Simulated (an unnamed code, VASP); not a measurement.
## Two plane-wave programs on BP

```
B P
1.0
    -0.01821    2.26453    2.26453
     2.26453   -0.01821    2.26453
     2.26453    2.26453   -0.01821
B P
1 1
Direct
  0.99965 0.99965 0.99965
  0.25035 0.25035 0.25035
```

Alike in both runs: task single point; functional PBEsol; k mesh 9 × 9 × 9; no spin polarisation.

```csv
,VASP,unnamed code
version,VASP 6.6.1,unnamed code
potentials or method,"VASP PAW PBE potentials, release 64 (B, P), cutoff 500 eV","scalar-relativistic, plane waves, PAW"
occupations,"gaussian, width 0.01 eV",fixed
valence electrons in the cell,8,8
```

The unnamed code gave:

| Item | Value |
| --- | --- |
| gap on the k mesh at the Fermi level (eV) | 1.08 |
| least direct gap on the mesh (eV) | 3.22 |
| pressure (GPa) | -2.9 |
| traceless stress, the component that is largest in VASP (GPa) | 1.46 |

Question: Which values does VASP return?

Answer: gap on the k mesh at the Fermi level (eV): 1.08; least direct gap on the mesh (eV): 3.22; pressure (GPa): -2.8; traceless stress, the component that is largest in VASP (GPa): 1.46.

VASP's potentials were made for PBE, not for PBEsol, and the unnamed code warns of the same on its side.

How long it took:

- unnamed code: 1.2 s of wall time on 3 threads of an Intel Xeon at 2.3 GHz, started by `dft run input.yaml --threads 3 --pin off --max-ram 6144MiB --backend cpu --events-out ev --progress --plain --runs-dir out`.

Each run was timed once on a shared host, so it is rough. A time includes anything else that the run computed. The unnamed code was a development build. These times show the scale of the cost.
